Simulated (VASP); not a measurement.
# N (Im-3m) in VASP: a series of runs

N is run at these levels: LDA, PBEsol; tasks: electric field gradients.

Everything below comes from runs of VASP 6.6.1. Logs are shortened: lines on timing, memory, paths and dates and some standing lists are left out, and cuts for length are marked.

## (1) The cell of the first run

It takes space group Im-3m (No. 229, cubic). Conventional cell: a = 2.437 Å, b = 2.437 Å, c = 2.437 Å, α = 90.00°, β = 90.00°, γ = 90.00°. Within 2.8 Å of N (site symmetry m-3m) lie 14 N at 2.11 to 2.44 Å.

## (2) Electric field gradients, LDA

File INCAR:

```
SYSTEM = N
PREC = Accurate
ENCUT = 520
EDIFF = 1E-8
ISMEAR = -1
SIGMA = 0.05
LREAL = .FALSE.
LASPH = .TRUE.
NELM = 120
ALGO = Normal
ISIF = 2
LWAVE = .FALSE.
LCHARG = .FALSE.
LEFG = .TRUE.
NBANDS = 8
GGA_COMPAT = .FALSE.
```

File KPOINTS:

```
Automatic mesh
0
G
  16 16 16
  0 0 0
```

File POSCAR:

```
N
1.0
   -1.2185169242      1.2185169242      1.2185169242
    1.2185169242     -1.2185169242      1.2185169242
    1.2185169242      1.2185169242     -1.2185169242
N
1
Direct
    0.0000000000      0.0000000000      0.0000000000
```

Potentials or basis: VASP PAW LDA potentials, release 64 (N).

The run is started by

```console
> cat potpaw_LDA.64/N/POTCAR > POTCAR
> mpirun -np 1 vasp_std > vasp.out
```

OUTCAR:

```text
SYSTEM = N
   PREC = Accurate
   ENCUT = 520
   EDIFF = 1E-8
   ISMEAR = -1
   LREAL = .FALSE.
   LASPH = .TRUE.
   NELM = 120
   ISIF = 2

 ion  position               nearest neighbor table
   1  0.000  0.000  0.000-

  LATTYP: Found a body centered cubic cell.
 ALAT       =     2.4370338484

  Lattice vectors:

 A1 = (  -1.2185169242,   1.2185169242,   1.2185169242)
 A2 = (   1.2185169242,  -1.2185169242,   1.2185169242)
 A3 = (   1.2185169242,   1.2185169242,  -1.2185169242)

Analysis of symmetry for initial positions (statically):
=====================================================================
 Subroutine PRICEL returns:
 Original cell was already a primitive cell.

 Routine SETGRP: Setting up the symmetry group for a
 body centered cubic supercell.

 Subroutine GETGRP returns: Found 48 space group operations
 (whereof 48 operations were pure point group operations)
 out of a pool of 48 trial point group operations.

The static configuration has the point symmetry O_h .

Analysis of symmetry for dynamics (positions and initial velocities):
=====================================================================
 Subroutine PRICEL returns:
 Original cell was already a primitive cell.

 Routine SETGRP: Setting up the symmetry group for a
 body centered cubic supercell.

 Subroutine GETGRP returns: Found 48 space group operations
 (whereof 48 operations were pure point group operations)
 out of a pool of 48 trial point group operations.

The dynamic configuration has the point symmetry O_h .

 Subroutine INISYM returns: Found 48 space group operations
 (whereof 48 operations are pure point group operations),
 and found     1 'primitive' translations

----------------------------------------------------------------------------------------

                                     Primitive cell

  volume of cell :       7.2369

  direct lattice vectors                    reciprocal lattice vectors
    -1.218516924  1.218516924  1.218516924     0.000000000  0.410334883  0.410334883
     1.218516924 -1.218516924  1.218516924     0.410334883  0.000000000  0.410334883
     1.218516924  1.218516924 -1.218516924     0.410334883  0.410334883  0.000000000

  length of vectors
[... 110 lines left out ...]
   LRPA    =     F    only Hartree local field effects (RPA)
 non-spin polarized calculation
  energy-cutoff  :      520.00
  volume of cell :        7.24
 maximum number of plane-waves:       208
   NGX =  7   NGY =  7   NGZ =  7

 number of electron       5.0000000 magnetization

 Free energy of the ion-electron system (eV)
  ---------------------------------------------------
  ext. energy  EPLUGINS =         0.00000000
  ---------------------------------------------------
  free energy    TOTEN  =        -4.97761157 eV

  energy without entropy =       -4.97327171  energy(sigma->0) =       -4.97544164

 E-fermi :   5.5610     XC(G=0): -13.1667

 val. band max:        5.5236251646   @ k =  -0.4375   0.4375   0.1875
 cond. band min:       5.5758781964   @ k =  -0.3125   0.3125   0.2500
 fundamental gap:      0.0522530318
 Fermi energy:         5.5610160051

 k-point     1 :       0.0000    0.0000    0.0000
  band No.  band energies     occupation
      1     -14.6858      2.00000
      2      10.0355      0.00000
      3      10.0355      0.00000
      4      10.0355      0.00000
      5      30.6472      0.00000
      6      39.6644      0.00000
      7      39.6644      0.00000
      8      39.6644      0.00000
[... 243 lines left out ...]
 k-point    24 :       0.2500    0.1875    0.0000
  band No.  band energies     occupation
      1      -9.1980      2.00000
      2       1.9049      2.00000
      3       5.4498      1.80484
      4       8.6979      0.00000
      5      28.5573      0.00000
      6      29.9124      0.00000
      7      33.3434      0.00000
      8      42.1185      0.00000

 [... further k-points ...]
[... 5 lines left out ...]
  --------------------------------------------------------------------------------------
  -------------------------------------------------------------------------------------
  Total       -0.6820079     -0.6820079     -0.6820079     -0.0000000     -0.0000000      0.0000000
  in kB     -150.9890054   -150.9890054   -150.9890054     -0.0000000     -0.0000000      0.0000000
  external PRESSURE =    -150.9890054 kB  Pullay stress =       0.0000000 kB

 VOLUME and BASIS-vectors are now :
 -----------------------------------------------------------------------------
  energy-cutoff  :      520.00
  volume of cell :        7.24
      direct lattice vectors                 reciprocal lattice vectors
    -1.218516924  1.218516924  1.218516924     0.000000000  0.410334883  0.410334883
     1.218516924 -1.218516924  1.218516924     0.410334883  0.000000000  0.410334883
     1.218516924  1.218516924 -1.218516924     0.410334883  0.410334883  0.000000000

 POSITION                                       TOTAL-FORCE (eV/Angst)
 -----------------------------------------------------------------------------------
      0.00000      0.00000      0.00000         0.000000     -0.000000     -0.000000
 -----------------------------------------------------------------------------------
    total drift:                                0.000000     -0.000000     -0.000000

  FREE ENERGIE OF THE ION-ELECTRON SYSTEM (eV)
  ---------------------------------------------------
  free  energy   TOTEN  =        -4.9776115664 eV

  energy  without entropy=       -4.9732717094  energy(sigma->0) =       -4.97544164

 Electric field gradients (V/A^2)
---------------------------------------------------------------------
 ion       V_xx      V_yy      V_zz      V_xy      V_xz      V_yz
---------------------------------------------------------------------
   1      -0.000    -0.000    -0.000     0.000     0.000     0.000
---------------------------------------------------------------------

 Electric field gradients after diagonalization (V/A^2)
 (convention: |V_zz| > |V_xx| > |V_yy|)
----------------------------------------------------------------------
 ion       V_xx      V_yy      V_zz     asymmetry (V_yy - V_xx)/ V_zz
----------------------------------------------------------------------
   1      -0.000    -0.000     0.001       0.000
----------------------------------------------------------------------

           NMR quadrupolar parameters

 Cq : quadrupolar parameter    Cq=e*Q*V_zz/h
 eta: asymmetry parameters     (V_yy - V_xx)/ V_zz
 Q  : nuclear electric quadrupole moment in mb (millibarn)
----------------------------------------------------------------------
 ion       Cq(MHz)       eta       Q (mb)
----------------------------------------------------------------------
   1       0.000       0.000       1.000
----------------------------------------------------------------------
```

Run time: 5.4 s. Hardware: 1 thread of Intel Xeon 8259CL, shared host; peak memory 0.11 GiB.

What came out:

```yaml
Free_energy: -4.9776 eV
Pressure: -15.1 GPa
```

Levels at points of the mesh, in eV from the Fermi level:
| k point | band 1 | band 2 | band 3 | band 4 | band 5 | band 6 |
| --- | --- | --- | --- | --- | --- | --- |
| (0.00, 0.00, 0.00) | -20.25 | 4.47 | 4.47 | 4.47 | 25.09 | 34.10 |
| (0.50, 0.00, 0.00) | -12.46 | -8.13 | 1.41 | 3.77 | 19.77 | 24.38 |
| (0.50, 0.50, 0.50) | -7.33 | -2.74 | -2.74 | -2.74 | 14.15 | 14.15 |

Caveat: without QUAD_EFG the Cq values of the log hold for a quadrupole moment of 1 mb, not for the nuclei.

## (3) Electric field gradients, PBEsol

File INCAR:

```
  PREC = Accurate
  ENCUT = 520
  EDIFF = 1E-8
  ISMEAR = -1
  SIGMA = 0.05
  LREAL = False
  LASPH = True
  NELM = 120
  ALGO = Normal
  ISIF = 2
  LWAVE = False
  LCHARG = False
  GGA = PS
  LEFG = True
  NBANDS = 8
  GGA_COMPAT = False
```

File KPOINTS:

```
regular mesh
0
Gamma
  16 16 16
```

POSCAR is that of step 2.

Potentials or basis: VASP PAW PBE potentials, release 64 (N).

The run is started by

```console
> cat potpaw_PBE.64/N/POTCAR > POTCAR
> mpirun -np 1 vasp_std > vasp.out
```

OUTCAR:

```text
PREC = Accurate
   ENCUT = 520
   EDIFF = 1E-8
   ISMEAR = -1
   LREAL = False
   LASPH = True
   NELM = 120
   ISIF = 2
   GGA = PS

 ion  position               nearest neighbor table
   1  0.000  0.000  0.000-

  LATTYP: Found a body centered cubic cell.
 ALAT       =     2.4370338484

  Lattice vectors:

 A1 = (  -1.2185169242,   1.2185169242,   1.2185169242)
 A2 = (   1.2185169242,  -1.2185169242,   1.2185169242)
 A3 = (   1.2185169242,   1.2185169242,  -1.2185169242)

Analysis of symmetry for initial positions (statically):
=====================================================================
 Subroutine PRICEL returns:
 Original cell was already a primitive cell.

 Routine SETGRP: Setting up the symmetry group for a
 body centered cubic supercell.

 Subroutine GETGRP returns: Found 48 space group operations
[... 443 lines left out ...]
  external PRESSURE =    -101.9694846 kB  Pullay stress =       0.0000000 kB

 VOLUME and BASIS-vectors are now :
 -----------------------------------------------------------------------------
  energy-cutoff  :      520.00
  volume of cell :        7.24
      direct lattice vectors                 reciprocal lattice vectors
    -1.218516924  1.218516924  1.218516924     0.000000000  0.410334883  0.410334883
     1.218516924 -1.218516924  1.218516924     0.410334883  0.000000000  0.410334883
     1.218516924  1.218516924 -1.218516924     0.410334883  0.410334883  0.000000000

 POSITION                                       TOTAL-FORCE (eV/Angst)
 -----------------------------------------------------------------------------------
      0.00000      0.00000      0.00000         0.000000     -0.000000      0.000000
 -----------------------------------------------------------------------------------
    total drift:                               -0.000000      0.000000     -0.000000

  FREE ENERGIE OF THE ION-ELECTRON SYSTEM (eV)
  ---------------------------------------------------
  free  energy   TOTEN  =        -4.5548118322 eV

  energy  without entropy=       -4.5506266700  energy(sigma->0) =       -4.55271925

 Electric field gradients (V/A^2)
---------------------------------------------------------------------
 ion       V_xx      V_yy      V_zz      V_xy      V_xz      V_yz
---------------------------------------------------------------------
   1      -0.000    -0.000     0.000    -0.000    -0.000    -0.000
---------------------------------------------------------------------

 Electric field gradients after diagonalization (V/A^2)
 (convention: |V_zz| > |V_xx| > |V_yy|)
----------------------------------------------------------------------
 ion       V_xx      V_yy      V_zz     asymmetry (V_yy - V_xx)/ V_zz
----------------------------------------------------------------------
   1       0.000     0.000    -0.001       0.000
----------------------------------------------------------------------

           NMR quadrupolar parameters

 Cq : quadrupolar parameter    Cq=e*Q*V_zz/h
 eta: asymmetry parameters     (V_yy - V_xx)/ V_zz
 Q  : nuclear electric quadrupole moment in mb (millibarn)
----------------------------------------------------------------------
 ion       Cq(MHz)       eta       Q (mb)
----------------------------------------------------------------------
   1      -0.000       0.000       1.000
----------------------------------------------------------------------
```

OSZICAR:

```text
N       E                     dE             d eps       ncg     rms          rms(c)
DAV:   1    -0.581417463598E+00   -0.58142E+00   -0.26385E+03  2624   0.541E+02
DAV:   2    -0.454699421706E+01   -0.39656E+01   -0.36917E+01  2992   0.682E+01
DAV:   3    -0.456216857804E+01   -0.15174E-01   -0.15152E-01  2768   0.371E+00
DAV:   4    -0.456217171672E+01   -0.31387E-05   -0.31382E-05  3176   0.505E-02
DAV:   5    -0.456217171637E+01    0.34925E-09   -0.27922E-09  2824   0.350E-04    0.119E+00
DAV:   6    -0.455567840684E+01    0.64933E-02   -0.10461E-02  2552   0.712E-01    0.634E-01
DAV:   7    -0.455470024061E+01    0.97817E-03   -0.69835E-03  2608   0.586E-01    0.127E-01
DAV:   8    -0.455481200135E+01   -0.11176E-03   -0.10555E-04  2600   0.111E-01    0.791E-03
DAV:   9    -0.455481193749E+01    0.63863E-07   -0.40487E-07  2760   0.600E-03    0.468E-03
DAV:  10    -0.455481184022E+01    0.97273E-07   -0.34948E-08  2760   0.194E-03    0.213E-04
DAV:  11    -0.455481183220E+01    0.80212E-08   -0.24538E-09  1456   0.357E-04
   1 F= -.45548118E+01 E0= -.45527193E+01  d E =-.418516E-02
```

It took 7.3 s on 1 thread of Intel Xeon 8259CL, shared host; peak memory 0.11 GiB.

Results:

```
Free energy : -4.5548 eV
Pressure    : -10.2 GPa
```

Levels at points of the mesh, in eV from the Fermi level:
| k point | band 1 | band 2 | band 3 | band 4 | band 5 | band 6 | band 7 |
| --- | --- | --- | --- | --- | --- | --- | --- |
| (0.00, 0.00, 0.00) | -20.43 | 4.52 | 4.52 | 4.52 | 24.90 | 34.04 | 34.04 |
| (0.50, 0.00, 0.00) | -12.70 | -8.16 | 1.42 | 3.80 | 19.67 | 24.32 | 29.47 |
| (0.50, 0.50, 0.50) | -7.63 | -2.75 | -2.75 | -2.75 | 14.11 | 14.11 | 38.71 |

Caveat: without QUAD_EFG the Cq values of the log hold for a quadrupole moment of 1 mb, not for the nuclei; the PAW data sets were made with another functional, which shifts forces and pressure a little.
